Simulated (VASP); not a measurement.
Input of a VASP 6.6.1 run:

Contents of INCAR:

```
SYSTEM = TePtW5
PREC = Accurate
ENCUT = 500
EDIFF = 1E-6
ISMEAR = 0
SIGMA = 0.2
LREAL = .False.
LASPH = .True.
NELM = 120
ALGO = Normal
ISIF = 2
LWAVE = .False.
LCHARG = .False.
GGA = PE
NBANDS = 52
GGA_COMPAT = .False.
```

The input KPOINTS:

```
regular mesh
0
Gamma
  3 3 3
  0 0 0
```

The input POSCAR:

```
TePtW5
1.0
    0.0000000000      4.5100285897      4.5100285897
    4.5100285897      0.0000000000      4.5100285897
    4.5100285897      4.5100285897      0.0000000000
Te Pt W
1 1 5
Direct
    0.2500000000      0.2500000000      0.2500000000
    0.0000000000      0.0000000000      0.0000000000
    0.8462056428      0.8462056428      0.8462056428
    0.8462056428      0.8462056428      0.4613830715
    0.8462056428      0.4613830715      0.8462056428
    0.4613830715      0.8462056428      0.8462056428
    0.5000000000      0.5000000000      0.5000000000
```

Potentials or basis: VASP PAW PBE potentials, release 64 (Te, Pt, W_sv).

Run with:

```sh
$ cat potpaw_PBE.64/Te/POTCAR potpaw_PBE.64/Pt/POTCAR potpaw_PBE.64/W_sv/POTCAR > POTCAR
$ mpirun -np 1 vasp_std > vasp.out
```

Question: Predict the largest force.

Answer: 0.122 eV/Å.

Question: What does it give for the pressure?

Answer: 0.7 GPa.

Question: What does it give for the band gap on the k mesh?

Answer: Zero (bands 43 and 44 overlap by 0.49 eV).

Forces on the atoms (eV/Å):
```
Te   0.000  0.000  0.000
Pt   0.000  0.000  0.000
W    0.070  0.070  0.070
W   -0.070 -0.070  0.070
W   -0.070  0.070 -0.070
W    0.070 -0.070 -0.070
W    0.000  0.000  0.000
```

Caveat: the k points lie up to 0.40 Å⁻¹ apart; spin-orbit coupling is left out, which moves the levels of the heavy elements.

Cost: the PBE single point behind this (7 atoms in its input) needed 1.7 min of wall time on one MPI rank of Intel Xeon 8481C. The host was shared with other jobs.
